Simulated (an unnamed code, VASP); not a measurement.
## One calculation of Sb2Pt, two programs

```
Sb Pt
1.0
     0.00000    3.32066    3.32066
     3.32066    0.00000    3.32066
     3.32066    3.32066    0.00000
Sb Pt
2 1
Direct
  0.25000 0.25000 0.25000
  0.75000 0.75000 0.75000
  0.00000 0.00000 0.00000
```

Change from the starting cell: species swapped into the Mg2Si type (Fm-3m, No. 225).

Alike in both runs: functional PBE; k mesh 10 × 10 × 10; occupations gaussian, width 0.1 eV; no spin polarisation.

The unnamed code relaxed the structure, and its values are those at the end. VASP's run is a single point on that final structure, the one shown.

```csv
,VASP,unnamed code
version,VASP 6.6.1,unnamed code
potentials or method,"VASP PAW PBE potentials, release 64 (Sb, Pt)","scalar-relativistic, plane waves, PAW"
plane-wave cutoff (eV),520,420
valence electrons in the cell,20,48
```

VASP gave:

* gap on the k mesh at the Fermi level (eV): none
* pressure (GPa): -0.3

What did the unnamed code give for the same quantities?

gap on the k mesh at the Fermi level (eV): none; pressure (GPa): 0.0.

A gap of «none» marks a metal or a gap that the smearing closes. VASP's potentials hold 20 valence electrons a cell and the unnamed code's 48, so a difference there can come from the potentials and not from the codes.

Spin-orbit coupling is off throughout.

Cost of the runs:

- unnamed code: 22 s of wall time on 1 thread of an Arm Neoverse V2, started by `dft run input.yaml --threads 1 --pin off --max-ram 2560MiB --backend cpu --events-out ev --progress --plain --runs-dir out`.

Each run was timed once on a host shared with other jobs, which can slow it. The unnamed code's time covers its whole relaxation, of 4 steps. The unnamed code was a development build.
